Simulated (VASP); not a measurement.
# SiB5 (P4/mmm) in VASP: relaxation of cell and atoms with PBE

Aim: the relaxation of cell and atoms of SiB5 with PBE.

Everything below comes from runs of VASP 6.6.1. Logs are shortened: lines on timing, memory, paths and dates and some standing lists are left out, and cuts for length are marked.

### Step 1. The cell of the first run

The structure is tetragonal, space group P4/mmm (No. 123). Conventional cell: a = 3.304 Å, b = 3.304 Å, c = 5.850 Å, α = 90.00°, β = 90.00°, γ = 90.00°. Within 2.2 Å of Si (site symmetry 4/mmm) lie 4 B at 1.65 Å. B (site symmetry 4mm) has 9 B at 2.08 to 2.86 Å and 4 Si at 2.66 Å within 2.9 Å. B (site symmetry mmm) has 2 Si at 1.65 Å and 4 B at 2.08 Å within 2.2 Å. B (site symmetry 4/mmm) has 20 B at 2.86 to 3.36 Å and 2 Si at 2.92 Å within 3.8 Å.

The cell was generated, and may not be a known phase.

### Step 2. Relaxation of cell and atoms, PBE

The input, INCAR:

```
  ALGO = Normal
  EDIFF = 1E-7
  EDIFFG = -0.08
  ENCUT = 500
  GGA = PE
  GGA_COMPAT = F
  IBRION = 2
  ISIF = 3
  ISMEAR = 0
  LASPH = T
  LCHARG = F
  LREAL = F
  LWAVE = F
  NELM = 120
  NELMIN = 4
  NSW = 36
  PREC = Accurate
  SIGMA = 0.2
```

The input, KPOINTS:

```
k-points
0
Gamma
  5 5 3
```

The input, POSCAR:

```
SiB5
1.0
    3.3039779300      0.0000000000      0.0000000000
    0.0000000000      3.3039779300      0.0000000000
    0.0000000000      0.0000000000      5.8496260400
Si B
1 5
Direct
    0.5000000000      0.5000000000      0.5000000000
    0.0000000000      0.0000000000      0.2834571600
    0.0000000000      0.0000000000      0.7165428400
    0.0000000000      0.5000000000      0.5000000000
    0.5000000000      0.0000000000      0.5000000000
    0.5000000000      0.5000000000      0.0000000000
```

Potentials or basis: VASP PAW PBE potentials, release 64 (Si, B).

Run with:

```console
$ cat potpaw_PBE.64/Si/POTCAR potpaw_PBE.64/B/POTCAR > POTCAR
$ mpirun -np 1 vasp_std > vasp.out
```

OUTCAR:

```text
EDIFF = 1E-7
   EDIFFG = -0.08
   ENCUT = 500
   GGA = PE
   IBRION = 2
   ISIF = 3
   ISMEAR = 0
   LASPH = T
   LREAL = F
   NELM = 120
   NELMIN = 4
   NSW = 36
   PREC = Accurate

 ion  position               nearest neighbor table
   1  0.500  0.500  0.500-   4 1.65   5 1.65   5 1.65   4 1.65   2 2.66   3 2.66   2 2.66   2 2.66
                             3 2.66   3 2.66   2 2.66   3 2.66
   2  0.000  0.000  0.283-   4 2.08   5 2.08   4 2.08   5 2.08   1 2.66   1 2.66   1 2.66   1 2.66

   3  0.000  0.000  0.717-   4 2.08   5 2.08   4 2.08   5 2.08   1 2.66   1 2.66   1 2.66   1 2.66

   4  0.000  0.500  0.500-   1 1.65   1 1.65   3 2.08   2 2.08   3 2.08   2 2.08
   5  0.500  0.000  0.500-   1 1.65   1 1.65   3 2.08   2 2.08   2 2.08   3 2.08
   6  0.500  0.500  0.000-

  LATTYP: Found a simple tetragonal cell.
 ALAT       =     3.3039779300
 C/A-ratio  =     1.7704797562

  Lattice vectors:

 A1 = (   3.3039779300,   0.0000000000,   0.0000000000)
 A2 = (   0.0000000000,   3.3039779300,   0.0000000000)
 A3 = (   0.0000000000,   0.0000000000,   5.8496260400)

Analysis of symmetry for initial positions (statically):
=====================================================================
 Subroutine PRICEL returns:
 Original cell was already a primitive cell.

 Routine SETGRP: Setting up the symmetry group for a
 simple tetragonal supercell.

 Subroutine GETGRP returns: Found 16 space group operations
 (whereof 16 operations were pure point group operations)
 out of a pool of 16 trial point group operations.

The static configuration has the point symmetry D_4h.

Analysis of symmetry for dynamics (positions and initial velocities):
=====================================================================
 Subroutine PRICEL returns:
 Original cell was already a primitive cell.

 Routine SETGRP: Setting up the symmetry group for a
 simple tetragonal supercell.

 Subroutine GETGRP returns: Found 16 space group operations
 (whereof 16 operations were pure point group operations)
 out of a pool of 16 trial point group operations.

The dynamic configuration has the point symmetry D_4h.

 Subroutine INISYM returns: Found 16 space group operations
 (whereof 16 operations are pure point group operations),
 and found     1 'primitive' translations

----------------------------------------------------------------------------------------

                                     Primitive cell

  volume of cell :      63.8561

  direct lattice vectors                    reciprocal lattice vectors
     3.303977930  0.000000000  0.000000000     0.302665460  0.000000000  0.000000000
     0.000000000  3.303977930  0.000000000     0.000000000  0.302665460  0.000000000
     0.000000000  0.000000000  5.849626040     0.000000000  0.000000000  0.170951099

  length of vectors
     3.303977930  3.303977930  5.849626040     0.302665460  0.302665460  0.170951099

  position of ions in fractional coordinates (direct lattice)
     0.500000000  0.500000000  0.500000000
     0.000000000  0.000000000  0.283457160
     0.000000000  0.000000000  0.716542840
     0.000000000  0.500000000  0.500000000
     0.500000000  0.000000000  0.500000000
     0.500000000  0.500000000  0.000000000

  ion indices of the primitive-cell ions
   primitive index   ion index
                 1           1
                 2           2
                 3           3
                 4           4
                 5           5
                 6           6

----------------------------------------------------------------------------------------

 KPOINTS: k-points

Automatic generation of k-mesh.
 Grid dimensions read from file:
 generate k-points for:    5    5    3

 Generating k-lattice:

  Cartesian coordinates                     Fractional coordinates (reciprocal lattice)
     0.060533092  0.000000000  0.000000000     0.200000000  0.000000000  0.000000000
     0.000000000  0.060533092  0.000000000     0.000000000  0.200000000  0.000000000
     0.000000000  0.000000000  0.056983700     0.000000000  0.000000000  0.333333333

  Length of vectors
     0.060533092  0.060533092  0.056983700

  Shift w.r.t. Gamma in fractional coordinates (k-lattice)
     0.000000000  0.000000000  0.000000000

 Subroutine IBZKPT returns following result:
 ===========================================

 Found     12 irreducible k-points:

 Following reciprocal coordinates:
            Coordinates               Weight
  0.000000  0.000000  0.000000      1.000000
  0.200000  0.000000  0.000000      4.000000
  0.400000  0.000000  0.000000      4.000000
  0.200000  0.200000  0.000000      4.000000
  0.400000  0.200000  0.000000      8.000000
  0.400000  0.400000  0.000000      4.000000
  0.000000  0.000000  0.333333      2.000000
  0.200000  0.000000  0.333333      8.000000
  0.400000  0.000000  0.333333      8.000000
  0.200000  0.200000  0.333333      8.000000
  0.400000  0.200000  0.333333     16.000000
  0.400000  0.400000  0.333333      8.000000
   k-points           NKPTS =     12   k-points in BZ     NKDIM =     12   number of bands    NBANDS=     13
   number of dos      NEDOS =    301   number of ions     NIONS =      6
   total plane-waves  NPLWV =  27648
   dimension x,y,z NGX =    24 NGY =   24 NGZ =   48
   dimension x,y,z NGXF=    48 NGYF=   48 NGZF=   96
   ions per type =               1   5
   NGX,Y,Z   is equivalent  to a cutoff of  12.08, 12.08, 13.64 a.u.
   NGXF,Y,Z  is equivalent  to a cutoff of  24.15, 24.15, 27.28 a.u.
 SYSTEM =  unknown system
   PREC   = accura    normal or accurate (medium, high low for compatibility)
   ISTART =      0    job   : 0-new  1-cont  2-samecut
   ICHARG =      2    charge: 1-file 2-atom 10-const
   ISPIN  =      1    spin polarized calculation?
   LNONCOLLINEAR =      F non collinear calculations
   LSORBIT =      F    spin-orbit coupling
   LASPH  =      T    aspherical Exc in radial PAW
   ENCUT  =  500.0 eV  36.75 Ry    6.06 a.u.   6.02  6.02 10.67*2*pi/ulx,y,z
   NELM   =    120;   NELMIN=  4; NELMDL= -5     # of ELM steps
   EDIFF  = 0.1E-06   stopping-criterion for ELM
   LREAL  =      F    real-space projection
   EDIFFG = -.8E-01   stopping-criterion for IOM
   NSW    =     36    number of steps for IOM
   IBRION =      2    ionic relax: 0-MD 1-quasi-New 2-CG
   NFREE  =      1    steps in history (QN), initial steepest desc. (CG)
   ISIF   =      3    stress and relaxation
   ISYM   =      2    0-nonsym 1-usesym 2-fastsym
   POTIM  = 0.5000    time-step for ionic-motion
   TEBEG  =    0.0;   TEEND  =   0.0 temperature during run
   PSTRESS=    0.0 pullay stress
   NELECT =      19.0000    total number of electrons
   NUPDOWN=      -1.0000    fix difference up-down
   EMIN   =  10.00;   EMAX   =-10.00  energy-range for DOS
   EFERMI =   0.00;   METHOD = LEGACY
   ISMEAR =     0;   SIGMA  =   0.20  broadening in eV -4-tet -1-fermi 0-gaus
   EFERMI_NEDOS =   21; number of points for ismear=-14 and -15
   IALGO  =     38    algorithm
   IMIX   =      4    mixing-type and parameters
     AMIX     =   0.40;   BMIX     =  1.00
     AMIX_MAG =   1.60;   BMIX_MAG =  1.00
  volume/ion in A,a.u.               =      10.64        71.82
  Fermi-wavevector in a.u.,A,eV,Ry     =   1.092929  2.065336 16.252071  1.194494
  Thomas-Fermi vector in A             =   2.229204
   LORBIT       =      0    0 simple, 1 ext, 2 COOP (PROOUT), +10 PAW based schemes
   GGA     = PE    functional components
   LHFCALC =     F    Hartree Fock is set to
   AEXX    =    0.0000 exact exchange contribution
   IVDW    =     0    specifies the selected vdW correction
   LEPSILON=     F    determine dielectric tensor
   LRPA    =     F    only Hartree local field effects (RPA)
 conjugate gradient relaxation of ions
 non-spin polarized calculation
 Gauss-broadening in eV      SIGMA  =   0.20
  energy-cutoff  :      500.00
  volume of cell :       63.86
 maximum number of plane-waves:      1640
   NGX = 13   NGY = 13   NGZ = 21

--------------------------------------- Ionic step        1  -------------------------------------------

 number of electron      18.9999998 magnetization

 Free energy of the ion-electron system (eV)
  ---------------------------------------------------
  ext. energy  EPLUGINS =         0.00000000
  ---------------------------------------------------
  free energy    TOTEN  =       -20.26850117 eV

  energy without entropy =      -20.19643560  energy(sigma->0) =      -20.23246839

------------------------ aborting loop because EDIFF is reached ----------------------------------------

  FORCE on cell =-STRESS in cart. coord.  units (eV):
  Direction    XX          YY          ZZ          XY          YZ          ZX
  --------------------------------------------------------------------------------------
  -------------------------------------------------------------------------------------
  Total       25.4597076     25.4597076     -4.6254799      0.0000000      0.0000000     -0.0000000
  in kB      638.7951592    638.7951592   -116.0553066      0.0000000      0.0000000     -0.0000000
  external PRESSURE =     387.1783373 kB  Pullay stress =       0.0000000 kB
[... 489 lines left out ...]
 k-point    12 :       0.4000    0.4000    0.3333
  band No.  band energies     occupation
      1      -6.9103      2.00000
      2      -5.6622      2.00000
      3      -4.7741      2.00000
      4      -3.5586      2.00000
      5      -2.3195      2.00000
      6      -0.8595      2.00000
      7       0.6013      2.00000
      8       1.4096      2.00000
      9       3.1601      1.62786
     10       3.8517      0.00006
     11       5.1497      0.00000
     12       5.2666      0.00000
     13       5.4048      0.00000

[... ionic steps 4 to 19 ...]

--------------------------------------- Ionic step       20  -------------------------------------------

 number of electron      19.0000001 magnetization

------------------------ aborting loop because EDIFF is reached ----------------------------------------

  FORCE on cell =-STRESS in cart. coord.  units (eV):
  Direction    XX          YY          ZZ          XY          YZ          ZX
  --------------------------------------------------------------------------------------
  -------------------------------------------------------------------------------------
  Total       -0.1636396     -0.1636396      0.5726115      0.0000000      0.0000000      0.0000000
  in kB       -4.3450665     -4.3450665     15.2043554      0.0000000      0.0000000      0.0000000
  external PRESSURE =       2.1714074 kB  Pullay stress =       0.0000000 kB
[... 65 lines left out ...]
  energy  without entropy=      -29.0296048414  energy(sigma->0) =      -29.04897889

--------------------------------------- Ionic step       22  -------------------------------------------

 number of electron      19.0000000 magnetization

 Free energy of the ion-electron system (eV)
  ---------------------------------------------------
  ext. energy  EPLUGINS =         0.00000000
  ---------------------------------------------------
  free energy    TOTEN  =       -29.06928989 eV

  energy without entropy =      -29.03103715  energy(sigma->0) =      -29.05016352

 E-fermi :   5.4930     XC(G=0): -10.8950

 val. band max:        5.4511899206   @ k =   0.2000   0.0000   0.3333
 cond. band min:       5.5873956358   @ k =   0.4000   0.4000   0.0000
 fundamental gap:      0.1362057152
 Fermi energy:         5.4930054273

 k-point     1 :       0.0000    0.0000    0.0000
  band No.  band energies     occupation
      1      -8.4189      2.00000
      2      -2.1031      2.00000
      3      -1.0037      2.00000
      4      -1.0037      2.00000
      5       0.2840      2.00000
      6       1.1429      2.00000
      7       1.1879      2.00000
      8       4.3856      2.00000
      9       4.3856      2.00000
     10       5.2343      1.93266
     11       6.2849      0.00000
     12       8.5270      0.00000
[... 208 lines left out ...]
  FREE ENERGIE OF THE ION-ELECTRON SYSTEM (eV)
  ---------------------------------------------------
  free  energy   TOTEN  =       -29.0692898908 eV

  energy  without entropy=      -29.0310371470  energy(sigma->0) =      -29.05016352

 reached required accuracy - stopping structural energy minimisation
```

Wall time 2.8 min (1 thread of Intel Xeon (Emerald Rapids), shared host); peak memory 0.16 GiB.

What came out:

- Free energy: -29.0693 eV
- Relaxed volume: 10.06 Å³/atom
- Relaxed cell: a = 4.075 Å, b = 4.075 Å, c = 3.635 Å, α = 90.00°, β = 90.00°, γ = 90.00°
- Space group after relaxing (to 0.1 Å): P4/mmm (No. 123)
- Energy gained by relaxing: 1466.8 meV/atom
- Ionic steps: 22
- Pressure after relaxing: 0.1 GPa
- Largest force after relaxing: 0.019 eV/Å
- Band gap on the k mesh: zero (an odd number of electrons rules out a gap without spin polarisation)

Forces on the atoms (eV/Å):
```
Si   0.000  0.000  0.000
B    0.000  0.000 -0.019
B    0.000  0.000  0.019
B    0.000  0.000  0.000
B    0.000  0.000  0.000
B    0.000  0.000  0.000
```

Step by step:
```tsv
step	energy change (eV)	largest force (eV/Å)	pressure (GPa)	volume (Å³)
1	0.0000	0.1803	38.72	63.86
2	-3.6691	1.4469	-11.69	89.23
3	-3.7401	1.2838	-7.10	84.39
4	-4.8751	1.7247	-8.10	79.28
5	-6.4188	14.4548	15.18	61.96
6	-5.9095	1.4316	-8.66	74.64
7	-7.2677	0.4057	-5.53	68.50
8	-7.6779	4.2536	0.06	65.28
9	-7.6708	3.3820	-1.36	65.83
10	-8.0599	5.2491	2.45	62.97
11	-8.0503	6.4666	6.81	61.16
12	-8.3093	4.6386	6.79	60.37
13	-8.3844	3.2131	7.82	59.64
14	-8.5552	2.2829	4.69	60.26
15	-8.7683	0.5824	-2.74	62.09
16	-8.7690	0.5261	-3.04	62.18
17	-8.7790	0.4479	-2.48	61.83
18	-8.7975	0.1995	-0.69	60.81
19	-8.7767	0.3882	3.52	58.80
20	-8.7998	0.0806	0.22	60.34
21	-8.7999	0.0700	0.29	60.30
22	-8.8008	0.0190	0.08	60.34
```

Final structure:
```
CELL_PARAMETERS angstrom
4.07461 0.00000 0.00000
0.00000 4.07461 0.00000
0.00000 0.00000 3.63457
ATOMIC_POSITIONS crystal
Si 0.50000 0.50000 0.50000
B 0.00000 0.00000 0.25922
B 0.00000 0.00000 0.74078
B 0.00000 0.50000 0.50000
B 0.50000 0.00000 0.50000
B 0.50000 0.50000 0.00000
```

Levels at points of the mesh, in eV from the Fermi level:
```csv
k point,band 8,band 9,band 10,band 11,band 12,band 13
"(0.00, 0.00, 0.00)",-1.11,-1.11,-0.26,0.79,3.03,3.72
```

Caveat: the k points lie up to 0.58 Å⁻¹ apart in the final cell, too coarse for converged energies and pressures of a metal; a cell axis changed by over 15 % at a fixed basis, so the end point is rough; an odd number of electrons without spin polarisation forces a metal; a magnetic or distorted state may lie lower.

The gap in the log of VASP goes by the Fermi energy; the results here count the filled bands.